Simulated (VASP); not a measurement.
# CaBr in VASP: further runs

CaBr is run at these levels: PBE; tasks: single point, molecular dynamics.

Everything below comes from runs of VASP 6.6.1. Logs are shortened: lines on timing, memory, paths and dates and some standing lists are left out, and cuts for length are marked.

### 1 The cell of the first run

The typed cell holds 8 atoms: a = 4.084 Å, b = 8.168 Å, c = 9.672 Å, α = 90.00°, β = 90.00°, γ = 120.00°.

### 2 Single point, PBE

The input, INCAR:

```
SYSTEM = CaBr
PREC     = Accurate       ! precision mode
ENCUT    = 400            ! plane-wave cutoff, eV
EDIFF    = 1E-6           ! SCF threshold, eV
ISMEAR   = -1             ! smearing method
SIGMA    = 0.1            ! smearing width, eV
LREAL    = .False.        ! projectors in reciprocal space
LASPH    = .True.         ! aspherical terms in the spheres
NELM     = 120            ! most SCF steps
ALGO     = Normal         ! electronic algorithm
ISIF     = 2              ! what is computed and relaxed
LWAVE    = .False.        ! write WAVECAR
LCHARG   = .False.        ! write CHGCAR
GGA      = PE             ! functional
NBANDS   = 44             ! bands
GGA_COMPAT= .False.
```

The input, KPOINTS:

```
regular mesh
0
Gamma
  2 2 1
  0 0 0
```

The input, POSCAR:

```
CaBr
1.0
    4.0841500000      0.0000000000      0.0000000000
   -4.0841500000      7.0739553057      0.0000000000
    0.0000000000      0.0000000000      9.6721300000
Ca Br
4 4
Direct
    0.3297316636      0.3275395306      0.3422390931
    0.6719897551      0.1696174132      0.8411329252
    0.3330330798      0.8312464167      0.3399947064
    0.6640966323      0.6671440228      0.8415338710
    0.3302905983      0.3333827962      0.0346582397
    0.6658396722      0.1661251661      0.5342627736
    0.3330346846      0.8336570907      0.0332230853
    0.6714112245      0.6690682646      0.5343810515
```

Potentials or basis: VASP PAW PBE potentials, release 64 (Ca_sv, Br).

On the command line:

```console
$ cat potpaw_PBE.64/Ca_sv/POTCAR potpaw_PBE.64/Br/POTCAR > POTCAR
$ mpirun -np 1 vasp_std > vasp.out
```

OUTCAR:

```text
SYSTEM = CaBr
   PREC = Accurate
   ENCUT = 400
   EDIFF = 1E-6
   ISMEAR = -1
   LREAL = .False.
   LASPH = .True.
   NELM = 120
   ISIF = 2
   GGA = PE

 ion  position               nearest neighbor table
   1  0.330  0.328  0.342-   5 2.98   6 2.98
   2  0.672  0.170  0.841-   6 2.97
   3  0.333  0.831  0.340-   7 2.97
   4  0.664  0.667  0.842-   8 2.97
   5  0.330  0.333  0.035-   1 2.98
   6  0.666  0.166  0.534-   2 2.97   1 2.98
   7  0.333  0.834  0.033-   3 2.97
   8  0.671  0.669  0.534-   4 2.97

  LATTYP: Found a simple orthorhombic cell.
 ALAT       =     4.0841500000
 B/A-ratio  =     1.7320508076
 C/A-ratio  =     2.3682112557

  Lattice vectors:

 A1 = (   4.0841500000,   0.0000000000,   0.0000000000)
 A2 = (   0.0000000000,   7.0739553057,   0.0000000000)
 A3 = (   0.0000000000,   0.0000000000,   9.6721300000)

Analysis of symmetry for initial positions (statically):
=====================================================================
 Subroutine PRICEL returns:
 Original cell was already a primitive cell.

 Routine SETGRP: Setting up the symmetry group for a
 simple orthorhombic supercell.

 Subroutine GETGRP returns: Found  1 space group operations
 (whereof  1 operations were pure point group operations)
 out of a pool of  8 trial point group operations.

The static configuration has the point symmetry C_1 .

Analysis of symmetry for dynamics (positions and initial velocities):
=====================================================================
 Subroutine PRICEL returns:
 Original cell was already a primitive cell.

 Routine SETGRP: Setting up the symmetry group for a
 simple orthorhombic supercell.

 Subroutine GETGRP returns: Found  1 space group operations
 (whereof  1 operations were pure point group operations)
 out of a pool of  8 trial point group operations.

The dynamic configuration has the point symmetry C_1 .

 Subroutine INISYM returns: Found  1 space group operations
 (whereof  1 operations are pure point group operations),
 and found     1 'primitive' translations

----------------------------------------------------------------------------------------

                                     Primitive cell

  volume of cell :     279.4384

  direct lattice vectors                    reciprocal lattice vectors
     4.084150000  0.000000000  0.000000000     0.244848989  0.141363630  0.000000000
    -4.084150000  7.073955306  0.000000000     0.000000000  0.141363630  0.000000000
     0.000000000  0.000000000  9.672130000     0.000000000  0.000000000  0.103389843

  length of vectors
     4.084150000  8.168300000  9.672130000     0.282727260  0.141363630  0.103389843

  position of ions in fractional coordinates (direct lattice)
     0.329731664  0.327539531  0.342239093
     0.671989755  0.169617413  0.841132925
     0.333033080  0.831246417  0.339994706
     0.664096632  0.667144023  0.841533871
     0.330290598  0.333382796  0.034658240
     0.665839672  0.166125166  0.534262774
     0.333034685  0.833657091  0.033223085
     0.671411224  0.669068265  0.534381051

  ion indices of the primitive-cell ions
   primitive index   ion index
                 1           1
                 2           2
                 3           3
                 4           4
                 5           5
                 6           6
                 7           7
                 8           8

----------------------------------------------------------------------------------------

 KPOINTS: regular mesh

Automatic generation of k-mesh.
 Grid dimensions read from file:
 generate k-points for:    2    2    1

 Generating k-lattice:

  Cartesian coordinates                     Fractional coordinates (reciprocal lattice)
     0.122424495  0.070681815  0.000000000     0.500000000  0.000000000  0.000000000
     0.000000000  0.070681815  0.000000000     0.000000000  0.500000000  0.000000000
     0.000000000  0.000000000  0.103389843     0.000000000  0.000000000  1.000000000

  Length of vectors
     0.141363630  0.070681815  0.103389843

  Shift w.r.t. Gamma in fractional coordinates (k-lattice)
     0.000000000  0.000000000  0.000000000

 Subroutine IBZKPT returns following result:
 ===========================================

 Found      4 irreducible k-points:

 Following reciprocal coordinates:
            Coordinates               Weight
  0.000000  0.000000  0.000000      1.000000
  0.500000  0.000000  0.000000      1.000000
  0.000000  0.500000  0.000000      1.000000
  0.500000  0.500000  0.000000      1.000000
   k-points           NKPTS =      4   k-points in BZ     NKDIM =      4   number of bands    NBANDS=     44
   number of dos      NEDOS =    301   number of ions     NIONS =      8
   total plane-waves  NPLWV =  96768
   dimension x,y,z NGX =    28 NGY =   54 NGZ =   64
   dimension x,y,z NGXF=    56 NGYF=  108 NGZF=  128
   ions per type =               4   4
   NGX,Y,Z   is equivalent  to a cutoff of  11.40, 10.99, 11.00 a.u.
   NGXF,Y,Z  is equivalent  to a cutoff of  22.79, 21.98, 22.00 a.u.
 SYSTEM =  CaBr
   PREC   = accura    normal or accurate (medium, high low for compatibility)
   ISTART =      0    job   : 0-new  1-cont  2-samecut
   ICHARG =      2    charge: 1-file 2-atom 10-const
   ISPIN  =      1    spin polarized calculation?
   LNONCOLLINEAR =      F non collinear calculations
   LSORBIT =      F    spin-orbit coupling
   LASPH  =      T    aspherical Exc in radial PAW
   ENCUT  =  400.0 eV  29.40 Ry    5.42 a.u.   6.66 13.32 15.77*2*pi/ulx,y,z
   NELM   =    120;   NELMIN=  2; NELMDL= -5     # of ELM steps
   EDIFF  = 0.1E-05   stopping-criterion for ELM
   LREAL  =      F    real-space projection
   EDIFFG = 0.1E-04   stopping-criterion for IOM
   NSW    =      0    number of steps for IOM
   IBRION =     -1    ionic relax: 0-MD 1-quasi-New 2-CG
   NFREE  =      0    steps in history (QN), initial steepest desc. (CG)
   ISIF   =      2    stress and relaxation
   ISYM   =      2    0-nonsym 1-usesym 2-fastsym
   POTIM  = 0.5000    time-step for ionic-motion
   TEBEG  =    0.0;   TEEND  =   0.0 temperature during run
   PSTRESS=    0.0 pullay stress
   NELECT =      68.0000    total number of electrons
   NUPDOWN=      -1.0000    fix difference up-down
   EMIN   =  10.00;   EMAX   =-10.00  energy-range for DOS
   EFERMI =   0.00;   METHOD = LEGACY
   ISMEAR =    -1;   SIGMA  =   0.10  broadening in eV -4-tet -1-fermi 0-gaus
   EFERMI_NEDOS =   21; number of points for ismear=-14 and -15
   IALGO  =     38    algorithm
   IMIX   =      4    mixing-type and parameters
     AMIX     =   0.40;   BMIX     =  1.00
     AMIX_MAG =   1.60;   BMIX_MAG =  1.00
  volume/ion in A,a.u.               =      34.93       235.72
  Fermi-wavevector in a.u.,A,eV,Ry     =   1.022074  1.931440 14.213131  1.044636
  Thomas-Fermi vector in A             =   2.155734
   LORBIT       =      0    0 simple, 1 ext, 2 COOP (PROOUT), +10 PAW based schemes
   GGA     = PE    functional components
   LHFCALC =     F    Hartree Fock is set to
   AEXX    =    0.0000 exact exchange contribution
   IVDW    =     0    specifies the selected vdW correction
   LEPSILON=     F    determine dielectric tensor
   LRPA    =     F    only Hartree local field effects (RPA)
 non-spin polarized calculation
  energy-cutoff  :      400.00
  volume of cell :      279.44
 maximum number of plane-waves:      5105
 NGX is ok and might be reduce to    28
   NGX = 13   NGY = 27   NGZ = 31

 number of electron      68.0000011 magnetization

 Free energy of the ion-electron system (eV)
  ---------------------------------------------------
  ext. energy  EPLUGINS =         0.00000000
  ---------------------------------------------------
  free energy    TOTEN  =       -24.08610153 eV

  energy without entropy =      -23.75939443  energy(sigma->0) =      -23.92274798

 E-fermi :   3.2251     XC(G=0):  -7.9553

 val. band max:        3.2182282508   @ k =   0.5000   0.0000   0.0000
 cond. band min:       3.2277224429   @ k =   0.5000   0.0000   0.0000
 fundamental gap:      0.0094941921
 Fermi energy:         3.2250722505

 k-point     1 :       0.0000    0.0000    0.0000
  band No.  band energies     occupation
      1     -39.2954      2.00000
      2     -39.2911      2.00000
      3     -39.2862      2.00000
      4     -39.2856      2.00000
      5     -20.3656      2.00000
      6     -20.3634      2.00000
[... 36 lines left out ...]
     43       5.2486      0.00000
     44       5.2626      0.00000

 k-point     2 :       0.5000    0.0000    0.0000
  band No.  band energies     occupation
      1     -39.2918      2.00000
      2     -39.2861      2.00000
      3     -39.2853      2.00000
      4     -39.2844      2.00000
      5     -20.3610      2.00000
      6     -20.3550      2.00000
[... 36 lines left out ...]
     43       5.6260      0.00000
     44       5.6282      0.00000

 k-point     3 :       0.0000    0.5000    0.0000
  band No.  band energies     occupation
      1     -39.2945      2.00000
      2     -39.2888      2.00000
      3     -39.2879      2.00000
      4     -39.2870      2.00000
      5     -20.3335      2.00000
      6     -20.3290      2.00000
[... 36 lines left out ...]
     43       5.4542      0.00000
     44       5.4924      0.00000

 k-point     4 :       0.5000    0.5000    0.0000
  band No.  band energies     occupation
      1     -39.2918      2.00000
      2     -39.2861      2.00000
      3     -39.2853      2.00000
      4     -39.2844      2.00000
      5     -20.3462      2.00000
      6     -20.3369      2.00000
[... 36 lines left out ...]
     43       5.4986      0.00000
     44       5.5155      0.00000

------------------------ aborting loop because EDIFF is reached ----------------------------------------

  FORCE on cell =-STRESS in cart. coord.  units (eV):
  Direction    XX          YY          ZZ          XY          YZ          ZX
  --------------------------------------------------------------------------------------
  -------------------------------------------------------------------------------------
  Total        1.5551726      1.0688276     -0.4753070     -0.0038855     -0.0561047      0.0309994
  in kB        8.9166773      6.1281887     -2.7252021     -0.0222775     -0.3216795      0.1777369
  external PRESSURE =       4.1065546 kB  Pullay stress =       0.0000000 kB

 VOLUME and BASIS-vectors are now :
 -----------------------------------------------------------------------------
  energy-cutoff  :      400.00
  volume of cell :      279.44
      direct lattice vectors                 reciprocal lattice vectors
     4.084150000  0.000000000  0.000000000     0.244848989  0.141363630  0.000000000
    -4.084150000  7.073955306  0.000000000     0.000000000  0.141363630  0.000000000
     0.000000000  0.000000000  9.672130000     0.000000000  0.000000000  0.103389843

 POSITION                                       TOTAL-FORCE (eV/Angst)
 -----------------------------------------------------------------------------------
      0.00895      2.31700      3.31018        -0.013844      0.125991     -0.132560
      2.05176      1.19987      8.13555        -0.032194     -0.069365     -0.112607
     -2.03478      5.88020      3.28847         0.002095      0.049389     -0.093196
     -0.01245      4.71935      8.13942         0.020757     -0.061519     -0.132811
     -0.01263      2.35834      0.33522         0.025077      0.053408      0.128781
      2.04091      1.17516      5.16746         0.014379     -0.067149      0.135538
     -2.04462      5.89725      0.32134        -0.010428      0.053772      0.113608
      0.00957      4.73296      5.16860        -0.005842     -0.084526      0.093248
 -----------------------------------------------------------------------------------
    total drift:                               -0.000179      0.000186     -0.001805

  FREE ENERGIE OF THE ION-ELECTRON SYSTEM (eV)
  ---------------------------------------------------
  free  energy   TOTEN  =       -24.0861015277 eV

  energy  without entropy=      -23.7593944285  energy(sigma->0) =      -23.92274798
```

It took 47 s on 1 thread of Intel Xeon Platinum 8259CL at 2.50GHz (Skylake/Cascade Lake), shared host; peak memory 0.28 GiB.

Results:

- Free energy: -24.0861 eV
- Pressure: 0.4 GPa
- Largest force: 0.183 eV/Å
- Band gap on the k mesh: zero (bands 34 and 35 overlap by 0.24 eV)

Forces on the atoms (eV/Å):
```
Ca  -0.014  0.126 -0.133
Ca  -0.032 -0.069 -0.113
Ca   0.002  0.049 -0.093
Ca   0.021 -0.062 -0.133
Br   0.025  0.053  0.129
Br   0.014 -0.067  0.136
Br  -0.010  0.054  0.114
Br  -0.006 -0.085  0.093
```

Stress tensor (GPa, compression positive):
```
 0.89  0.00  0.02
 0.00  0.61 -0.03
 0.02 -0.03 -0.27
```

Caveat: the k points lie up to 0.77 Å⁻¹ apart.

### 3 Single point, PBE

The input, INCAR:

```
PREC     = Accurate       # precision mode
ENCUT    = 400            # plane-wave cutoff, eV
EDIFF    = 1E-6           # SCF threshold, eV
ISMEAR   = -1             # smearing method
SIGMA    = 0.1            # smearing width, eV
LREAL    = F              # projectors in reciprocal space
LASPH    = T              # aspherical terms in the spheres
NELM     = 120            # most SCF steps
ALGO     = Normal         # electronic algorithm
ISIF     = 2              # what is computed and relaxed
LWAVE    = F              # write WAVECAR
LCHARG   = F              # write CHGCAR
GGA      = PE             # functional
NBANDS   = 44             # bands
GGA_COMPAT= F
```

The input, KPOINTS:

```
Automatic mesh
0
Gamma
  2 2 1
```

The input, POSCAR:

```
CaBr
1.0
    4.0841500000      0.0000000000      0.0000000000
   -4.0841500000      7.0739553057      0.0000000000
    0.0000000000      0.0000000000      9.6721300000
Ca Br
4 4
Direct
    0.3251292539      0.3200657768      0.3443626171
    0.6788363689      0.1734171262      0.8418134372
    0.3327325147      0.8285561255      0.3391870250
    0.6606272229      0.6676619792      0.8427186152
    0.3263303564      0.3335002694      0.0349701669
    0.6646979045      0.1653372052      0.5340529956
    0.3326696808      0.8341409784      0.0316096868
    0.6776436301      0.6721871703      0.5342967888
```

Potentials or basis: VASP PAW PBE potentials, release 64 (Ca_sv, Br).

On the command line:

```console
$ cat potpaw_PBE.64/Ca_sv/POTCAR potpaw_PBE.64/Br/POTCAR > POTCAR
$ mpirun -np 1 vasp_std > vasp.out
```

Wall time 49 s (1 thread of Intel Xeon Platinum 8259CL at 2.50GHz (Skylake/Cascade Lake), shared host); peak memory 0.29 GiB.

Results (log left out):

```
Free energy            : -24.0628 eV
Pressure               : 0.5 GPa
Largest force          : 0.289 eV/Å
Band gap on the k mesh : zero (bands 34 and 35 overlap by 0.23 eV)
```

Forces in eV/Å, atoms in the order of the input:
```
Ca  -0.037  0.217 -0.188
Ca  -0.077 -0.090 -0.133
Ca   0.004  0.040 -0.087
Ca   0.050 -0.071 -0.178
Br   0.061  0.064  0.170
Br   0.039 -0.098  0.189
Br  -0.027  0.068  0.134
Br  -0.014 -0.131  0.093
```

Stress tensor (GPa, compression positive):
```
 1.03 -0.01  0.05
-0.01  0.60 -0.07
 0.05 -0.07 -0.24
```

Levels at points of the mesh, in eV from the Fermi level:
| k point | band 31 | band 32 | band 33 | band 34 | band 35 | band 36 |
| --- | --- | --- | --- | --- | --- | --- |
| (0.00, 0.00, 0.00) | -4.24 | -4.21 | -1.79 | -0.06 | 0.01 | 0.15 |
| (0.50, 0.00, 0.00) | -4.57 | -4.54 | -0.02 | 0.00 | 0.12 | 0.13 |
| (0.00, 0.50, 0.00) | -4.43 | -4.38 | -0.68 | -0.67 | -0.14 | -0.12 |
| (0.50, 0.50, 0.00) | -4.98 | -4.91 | 0.08 | 0.09 | 0.48 | 0.49 |

Caveat: the k points lie up to 0.77 Å⁻¹ apart.

### 4 Molecular dynamics, PBE

The input, INCAR:

```
SYSTEM = CaBr
PREC     = Normal         ! precision mode
ENCUT    = 350            ! plane-wave cutoff, eV
EDIFF    = 1E-5           ! SCF threshold, eV
ISMEAR   = -1             ! smearing method
SIGMA    = 0.1            ! smearing width, eV
LREAL    = .False.        ! projectors in reciprocal space
LASPH    = .True.         ! aspherical terms in the spheres
NELM     = 120            ! most SCF steps
ALGO     = Normal         ! electronic algorithm
ISIF     = 2              ! what is computed and relaxed
LWAVE    = .False.        ! write WAVECAR
LCHARG   = .False.        ! write CHGCAR
GGA      = PE             ! functional
NBANDS   = 44             ! bands
IBRION   = 0              ! ionic algorithm
NSW      = 10             ! ionic steps
POTIM    = 2.0            ! step
TEBEG    = 300.0        
TEEND    = 300.0        
ISYM     = 0            
NELMIN   = 4            
RANDOM_SEED= 800 0 0      
MDALGO   = 2            
SMASS    = 0            
GGA_COMPAT= .False.      
MAXMIX   = 40
```

The input, KPOINTS:

```
Automatic mesh
0
Gamma
  2 2 1
  0 0 0
```

The input, POSCAR:

```
CaBr
1.0
    4.0841500000      0.0000000000      0.0000000000
   -4.0841500000      7.0739553057      0.0000000000
    0.0000000000      0.0000000000      9.6721300000
Ca Br
4 4
Direct
    0.3333333333      0.3333333333      0.3405100000
    0.6666666667      0.1666666667      0.8405100000
    0.3333333333      0.8333333333      0.3405100000
    0.6666666667      0.6666666667      0.8405100000
    0.3333333333      0.3333333333      0.0344900000
    0.6666666667      0.1666666667      0.5344900000
    0.3333333333      0.8333333333      0.0344900000
    0.6666666667      0.6666666667      0.5344900000
```

On the command line:

```console
$ cat potpaw_PBE.64/Ca_sv/POTCAR potpaw_PBE.64/Br/POTCAR > POTCAR
$ mpirun -np 1 vasp_std > vasp.out
```

Wall time 2 min (1 thread of Intel Xeon Platinum 8259CL at 2.50GHz (Skylake/Cascade Lake), shared host); peak memory 0.23 GiB.

The path:
```
step  potential energy change (eV)  largest force (eV/Å)  pressure (GPa)  volume (Å³)  temperature (K)
   1                        0.0000                0.1099            0.35       279.44              300
   2                        0.0013                0.1366            0.36       279.44              299
   3                        0.0035                0.1665            0.37       279.44              296
   4                        0.0067                0.1943            0.38       279.44              293
   5                        0.0107                0.2218            0.39       279.44              289
   6                        0.0156                0.2483            0.40       279.44              284
   7                        0.0213                0.2742            0.42       279.44              278
   8                        0.0277                0.2993            0.43       279.44              273
   9                        0.0349                0.3234            0.45       279.44              267
  10                        0.0426                0.3461            0.46       279.44              261
```

Caveat: the k points lie up to 0.77 Å⁻¹ apart.

### 5 Summary

```tsv
task	cell	cutoff (eV)	gap on the mesh (eV)	pressure (GPa)	largest force (eV/Å)
single point	as given, atomic positions A	400	none	0.4	0.18
single point	as given, atomic positions B	400	none	0.5	0.29
molecular dynamics	as given, atomic positions C	350	-	-	-
```

Alike in all rows: level PBE; potentials or basis VASP PAW PBE potentials, release 64 (Ca_sv, Br); no spin polarisation; k mesh 2 × 2 × 1; smearing fermi-dirac 0.1 eV.

Caveats: all runs use coarse meshes.

Absolute energies hang on the potentials; compare differences alone.
